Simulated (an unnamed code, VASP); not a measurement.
Two plane-wave programs on Ta

```
Ta
1.0
     0.00000    2.89987    2.89987
     2.89987    0.00000    2.89987
     2.89987    2.89987    0.00000
Ta
2
Direct
  0.12500 0.12500 0.12500
  0.87500 0.87500 0.87500
```

Alike in both runs: task relaxation of cell and atoms; functional RPBE; k mesh 9 × 9 × 9; occupations fermi-dirac, width 0.1 eV; no spin polarisation.

|  | VASP | unnamed code |
| --- | --- | --- |
| version | VASP 6.6.1 | unnamed code |
| potentials or method | VASP PAW PBE potentials, release 64 (Ta_pv), cutoff 600 eV | plane waves (420 eV) with PAW, scalar-relativistic |
| valence electrons in the cell | 22 | 26 |

VASP gave:

- relaxed volume (Å³/atom): 29.24
- relaxed cell length with the largest relative difference (Å): 4.357

Question: What did the unnamed code give for the same quantities?

Answer: Relaxed volume (Å³/atom): 29.25; relaxed cell length with the largest relative difference (Å): 4.357.

VASP's potentials were made for PBE, not for RPBE. VASP's potentials hold 22 valence electrons a cell and the unnamed code's 26, so a difference there can come from the potentials and not from the codes.

Neither program's run includes spin-orbit coupling. Noted on VASP's run: the volume moved by over 15 %.

How long it took:

|  | VASP | unnamed code |
| --- | --- | --- |
| wall time | not given | 4.7 s |
| run on | 1 core | 2 threads |
| processor | Intel Xeon 8259CL | Arm Neoverse V2 |
| launch command | `mpirun -np 1 vasp_std > vasp.out` | not recorded |

Each time is that of a single run on a shared host, so it is rough. The unnamed code's time covers its whole relaxation, of 7 steps. The unnamed code was a development build.
